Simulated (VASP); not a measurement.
# Zn (P6_3/mmc) in VASP: notebook

Runs on Zn. Level: PBEsol. Tasks: single point, relaxation of cell and atoms, relaxation of the atoms.

All numbers are computed with VASP 6.6.1; they aren't measurements. Logs are shortened: lines on timing, memory, paths and dates and some standing lists are left out, and cuts for length are marked.

**1. The cell of the first run**

It takes space group P6_3/mmc (No. 194, hexagonal). Conventional cell: a = 2.688 Å, b = 2.688 Å, c = 4.999 Å, α = 90.00°, β = 90.00°, γ = 120.00°. Zn (site symmetry -6m2) has 12 Zn at 2.69 to 2.94 Å within 3.5 Å.

**2. Single point, PBEsol**

File INCAR:

```
SYSTEM = Zn
ALGO     = Normal         ! electronic algorithm
EDIFF    = 1E-6           ! SCF threshold, eV
ENCUT    = 500            ! plane-wave cutoff, eV
GGA      = PS             ! functional
GGA_COMPAT= .False.      
ISIF     = 2              ! what is computed and relaxed
ISMEAR   = -1             ! smearing method
LASPH    = .True.         ! aspherical terms in the spheres
LCHARG   = .False.        ! write CHGCAR
LREAL    = .False.        ! projectors in reciprocal space
LWAVE    = .False.        ! write WAVECAR
NBANDS   = 19             ! bands
NELM     = 120            ! most SCF steps
PREC     = Accurate       ! precision mode
SIGMA    = 0.05           ! smearing width, eV
```

File KPOINTS:

```
k-points
0
Gamma
  14 14 7
  0 0 0
```

File POSCAR:

```
Zn
1.0
    2.6876826345      0.0000000000      0.0000000000
   -1.3438413173      2.3276014388      0.0000000000
    0.0000000000      0.0000000000      4.9988883757
Zn
2
Direct
    0.3333333333      0.6666666667      0.2500000000
    0.6666666667      0.3333333333      0.7500000000
```

Potentials or basis: VASP PAW PBE potentials, release 64 (Zn).

Command:

```console
$ cat potpaw_PBE.64/Zn/POTCAR > POTCAR
$ mpirun -np 1 vasp_std > vasp.out
```

OUTCAR:

```text
SYSTEM = Zn
   EDIFF = 1E-6
   ENCUT = 500
   GGA = PS
   ISIF = 2
   ISMEAR = -1
   LASPH = .True.
   LREAL = .False.
   NELM = 120
   PREC = Accurate

 ion  position               nearest neighbor table
   1  0.333  0.667  0.250-   2 2.94   2 2.94   2 2.94   2 2.94   2 2.94   2 2.94
   2  0.667  0.333  0.750-   1 2.94   1 2.94   1 2.94   1 2.94   1 2.94   1 2.94

  LATTYP: Found a hexagonal cell.
 ALAT       =     2.6876826345
 C/A-ratio  =     1.8599250937

  Lattice vectors:

 A1 = (   2.6876826345,   0.0000000000,   0.0000000000)
 A2 = (  -1.3438413173,   2.3276014388,   0.0000000000)
 A3 = (   0.0000000000,   0.0000000000,   4.9988883757)

Analysis of symmetry for initial positions (statically):
=====================================================================
 Subroutine PRICEL returns:
 Original cell was already a primitive cell.

 Routine SETGRP: Setting up the symmetry group for a
 hexagonal supercell.

 Subroutine GETGRP returns: Found 24 space group operations
 (whereof 12 operations were pure point group operations)
 out of a pool of 24 trial point group operations.

The static configuration has the point symmetry D_3d.
 The point group associated with its full space group is D_6h.

Analysis of symmetry for dynamics (positions and initial velocities):
=====================================================================
 Subroutine PRICEL returns:
 Original cell was already a primitive cell.

 Routine SETGRP: Setting up the symmetry group for a
 hexagonal supercell.

 Subroutine GETGRP returns: Found 24 space group operations
 (whereof 12 operations were pure point group operations)
 out of a pool of 24 trial point group operations.

The dynamic configuration has the point symmetry D_3d.
 The point group associated with its full space group is D_6h.

 Subroutine INISYM returns: Found 24 space group operations
 (whereof 12 operations are pure point group operations),
 and found     1 'primitive' translations

----------------------------------------------------------------------------------------

                                     Primitive cell

  volume of cell :      31.2723

  direct lattice vectors                    reciprocal lattice vectors
     2.687682634  0.000000000  0.000000000     0.372067739  0.214813409  0.000000000
    -1.343841317  2.327601439  0.000000000     0.000000000  0.429626818  0.000000000
     0.000000000  0.000000000  4.998888376     0.000000000  0.000000000  0.200044475

[... 81 lines left out ...]
   ENCUT  =  500.0 eV  36.75 Ry    6.06 a.u.   4.90  4.90  9.11*2*pi/ulx,y,z
   NELM   =    120;   NELMIN=  2; NELMDL= -5     # of ELM steps
   EDIFF  = 0.1E-05   stopping-criterion for ELM
   LREAL  =      F    real-space projection
   EDIFFG = 0.1E-04   stopping-criterion for IOM
   NSW    =      0    number of steps for IOM
   IBRION =     -1    ionic relax: 0-MD 1-quasi-New 2-CG
   NFREE  =      0    steps in history (QN), initial steepest desc. (CG)
   ISIF   =      2    stress and relaxation
   ISYM   =      2    0-nonsym 1-usesym 2-fastsym
   POTIM  = 0.5000    time-step for ionic-motion
   TEBEG  =    0.0;   TEEND  =   0.0 temperature during run
   PSTRESS=    0.0 pullay stress
   NELECT =      24.0000    total number of electrons
   NUPDOWN=      -1.0000    fix difference up-down
   EMIN   =  10.00;   EMAX   =-10.00  energy-range for DOS
   EFERMI =   0.00;   METHOD = LEGACY
   ISMEAR =    -1;   SIGMA  =   0.05  broadening in eV -4-tet -1-fermi 0-gaus
   EFERMI_NEDOS =   21; number of points for ismear=-14 and -15
   IALGO  =     38    algorithm
   IMIX   =      4    mixing-type and parameters
     AMIX     =   0.40;   BMIX     =  1.00
     AMIX_MAG =   1.60;   BMIX_MAG =  1.00
  volume/ion in A,a.u.               =      15.64       105.52
  Fermi-wavevector in a.u.,A,eV,Ry     =   1.498851  2.832418 30.566242  2.246555
  Thomas-Fermi vector in A             =   2.610557
   LORBIT       =      0    0 simple, 1 ext, 2 COOP (PROOUT), +10 PAW based schemes
   GGA     = PS    functional components
   LHFCALC =     F    Hartree Fock is set to
   AEXX    =    0.0000 exact exchange contribution
   IVDW    =     0    specifies the selected vdW correction
   LEPSILON=     F    determine dielectric tensor
   LRPA    =     F    only Hartree local field effects (RPA)
 non-spin polarized calculation
  energy-cutoff  :      500.00
  volume of cell :       31.27
 maximum number of plane-waves:       809
 NGX is ok and might be reduce to    20

 number of electron      23.9999959 magnetization

 Free energy of the ion-electron system (eV)
  ---------------------------------------------------
  ext. energy  EPLUGINS =         0.00000000
  ---------------------------------------------------
  free energy    TOTEN  =        -3.10098510 eV

  energy without entropy =       -3.09588758  energy(sigma->0) =       -3.09843634

 E-fermi :   2.7182     XC(G=0): -11.5559

 val. band max:        2.7104618270   @ k =   0.2143   0.1429   0.0000
 cond. band min:       2.7553592796   @ k =   0.2857   0.1429   0.0000
 fundamental gap:      0.0448974526
 Fermi energy:         2.7181630447

 k-point     1 :       0.0000    0.0000    0.0000
  band No.  band energies     occupation
      1      -7.4530      2.00000
      2      -5.7208      2.00000
      3      -5.0552      2.00000
      4      -4.8348      2.00000
      5      -4.8348      2.00000
      6      -4.7877      2.00000
[... 505 lines left out ...]
      6      -4.8316      2.00000
[... 11 lines left out ...]
     18       9.7531      0.00000
     19      11.8171      0.00000

 [... further k-points ...]

------------------------ aborting loop because EDIFF is reached ----------------------------------------

  FORCE on cell =-STRESS in cart. coord.  units (eV):
  Direction    XX          YY          ZZ          XY          YZ          ZX
  --------------------------------------------------------------------------------------
  -------------------------------------------------------------------------------------
  Total       -1.3288566     -1.3288566     -1.2178557      0.0000000     -0.0000000      0.0000000
  in kB      -68.0814301    -68.0814301    -62.3945117      0.0000000     -0.0000000      0.0000000
  external PRESSURE =     -66.1857907 kB  Pullay stress =       0.0000000 kB

 VOLUME and BASIS-vectors are now :
 -----------------------------------------------------------------------------
  energy-cutoff  :      500.00
  volume of cell :       31.27
      direct lattice vectors                 reciprocal lattice vectors
     2.687682634  0.000000000  0.000000000     0.372067739  0.214813409  0.000000000
    -1.343841317  2.327601439  0.000000000     0.000000000  0.429626818  0.000000000
     0.000000000  0.000000000  4.998888376     0.000000000  0.000000000  0.200044475

 POSITION                                       TOTAL-FORCE (eV/Angst)
 -----------------------------------------------------------------------------------
     -0.00000      1.55173      1.24972         0.000000     -0.000000      0.000000
      1.34384      0.77587      3.74917        -0.000000      0.000000      0.000000
 -----------------------------------------------------------------------------------
    total drift:                               -0.000000      0.000000      0.000000

  FREE ENERGIE OF THE ION-ELECTRON SYSTEM (eV)
  ---------------------------------------------------
  free  energy   TOTEN  =        -3.1009851016 eV

  energy  without entropy=       -3.0958875817  energy(sigma->0) =       -3.09843634
```

Wall time 56 s (1 thread of Intel Xeon (Emerald Rapids), shared host); peak memory 0.17 GiB.

What came out:

* Free energy: -3.1010 eV
* Pressure: -6.6 GPa
* Band gap on the k mesh: zero (bands 12 and 13 overlap by 4.46 eV)

Stress tensor (GPa, compression positive):
```
-6.81  0.00  0.00
 0.00 -6.81  0.00
 0.00  0.00 -6.24
```

Caveat: the cell stands under tension; the PAW data sets were made with another functional, which shifts forces and pressure a little.

**3. Relaxation of cell and atoms, PBEsol**

This run uses another cell than the first one, of 15.33 Å³/atom.

File INCAR:

```
SYSTEM = Zn
PREC = Accurate
ENCUT = 500
EDIFF = 1E-7
ISMEAR = -1
SIGMA = 0.05
LREAL = .FALSE.
LASPH = .TRUE.
NELM = 120
ALGO = Normal
ISIF = 3
LWAVE = .FALSE.
LCHARG = .FALSE.
GGA = PS
IBRION = 2
NSW = 80
EDIFFG = -0.01
GGA_COMPAT = .FALSE.
NELMIN = 4
```

File KPOINTS:

```
Automatic mesh
0
G
  14 14 7
  0 0 0
```

File POSCAR:

```
Zn
1.0
    2.6700000000      0.0000000000      0.0000000000
   -1.3350000000      2.3122878281      0.0000000000
    0.0000000000      0.0000000000      4.9660000000
Zn
2
Direct
    0.3333333333      0.6666666667      0.2500000000
    0.6666666667      0.3333333333      0.7500000000
```

Potentials or basis: VASP PAW PBE potentials, release 64 (Zn).

Command:

```console
$ cat potpaw_PBE.64/Zn/POTCAR > POTCAR
$ mpirun -np 1 vasp_std > vasp.out
```

Wall time 3 min (1 thread of Intel Xeon 8481C, shared host); peak memory 0.17 GiB.

Results (log left out):

| Quantity | Value |
| --- | --- |
| Free energy | -3.1721 eV |
| Relaxed volume | 14.09 Å³/atom |
| Relaxed cell | a = 2.644 Å, b = 2.644 Å, c = 4.653 Å, α = 90.00°, β = 90.00°, γ = 120.00° |
| Space group after relaxing (to 0.1 Å) | P6_3/mmc (No. 194) |
| Energy gained by relaxing | 24.0 meV/atom |
| Ionic steps | 11 |
| Pressure after relaxing | 0.0 GPa |
| Band gap on the k mesh | zero (bands 12 and 13 overlap by 3.70 eV) |

The path:
```
step  energy change (eV)  largest force (eV/Å)  pressure (GPa)  volume (Å³)
   1              0.0000                0.0000           -5.49        30.66
   2             -0.0394                0.0000            0.44        28.39
   3             -0.0396                0.0000            0.05        28.51
   4             -0.0437                0.0000            0.15        28.39
   5             -0.0456                0.0000            0.27        28.28
   6             -0.0474                0.0000            0.52        28.05
   7             -0.0386                0.0000            1.84        27.58
   8             -0.0475                0.0000            0.65        27.98
   9             -0.0476                0.0000            0.61        28.00
  10             -0.0477                0.0000           -0.53        28.33
  11             -0.0479                0.0000           -0.01        28.18
```

Final structure:
```
Zn
1.0
     2.64416    0.00000    0.00000
    -1.32208    2.28991    0.00000
     0.00000    0.00000    4.65338
Zn
2
Cartesian
  0.0000 1.5266 1.1633
  1.3221 0.7633 3.4900
```

Levels at points of the mesh, in eV from the Fermi level:
| k point | band 8 | band 9 | band 10 | band 11 | band 12 | band 13 | band 14 | band 15 | band 16 |
| --- | --- | --- | --- | --- | --- | --- | --- | --- | --- |
| (0.00, 0.00, 0.00) | -7.56 | -7.56 | -7.25 | -7.25 | -3.85 | -2.40 | 16.19 | 17.20 | 17.20 |
| (0.50, 0.00, 0.00) | -7.23 | -7.11 | -7.08 | -3.36 | -2.56 | 3.10 | 3.54 | 4.80 | 5.92 |

Caveat: the PAW data sets were made with another functional, which shifts forces and pressure a little.

(Part 1 of 2 ends here.)

The gap in the log of VASP goes by the Fermi energy; the results here count the filled bands.